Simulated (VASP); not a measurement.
A run of VASP 6.6.1 is set up as follows.

INCAR

```
PREC = Accurate
ENCUT = 520
EDIFF = 1E-6
ISMEAR = 0
SIGMA = 0.2
LREAL = F
LASPH = T
NELM = 60
ALGO = Normal
ISIF = 2
LWAVE = F
LCHARG = T
GGA = PE
LELF = T
LVHAR = T
NBANDS = 29
```

Contents of KPOINTS:

```
regular mesh
0
Gamma
  8 6 4
```

Contents of POSCAR:

```
NiH2Cl
1.0
   -1.5410547387      2.6916131902      0.0002269165
    0.0000574316      0.0002975199      4.5661748987
    4.5654366130      2.6585318554      0.0005829251
Ni H Cl
2 4 2
Direct
    0.4994278295      1.0000274830      0.5000618492
    0.0000064671      0.0000226857      0.0000450286
    0.4992154734      1.0000395273      0.1644866907
   -0.0009946552      0.9998523400      0.6644771026
    0.0011974730      0.9999238176      0.3352319409
    0.5014687167      1.0000985530      0.8352901593
    0.4997838068      0.5000238330      0.5002018345
    0.9998948886      0.5000117603      0.0002053943
```

Potentials or basis: VASP PAW PBE potentials, release 64 (Ni, H, Cl).

The run is started by

```sh
$ cat potpaw_PBE.64/Ni/POTCAR potpaw_PBE.64/H/POTCAR potpaw_PBE.64/Cl/POTCAR > POTCAR
$ mpirun -np 1 vasp_std > vasp.out
```

**Question.** What does it give for the largest force?

**Answer.** 0.007 eV/Å.

**Question.** Predict the band gap on the k mesh.

**Answer.** Zero (bands 19 and 20 overlap by 2.74 eV).

**Question.** Predict the pressure.

**Answer.** -0.1 GPa.

Stress tensor (GPa, compression positive):
```
 0.01  0.03  0.00
 0.03 -0.34 -0.01
 0.00 -0.01 -0.03
```

Caveat: the run has no spin polarisation. Spin polarisation is off, so any magnetic state and its effect on volume and gap are missing.

The PBE single point behind this (8 atoms in its input) took 6 min of wall time on one MPI rank of Intel Xeon 8259CL. The host was shared with other jobs.
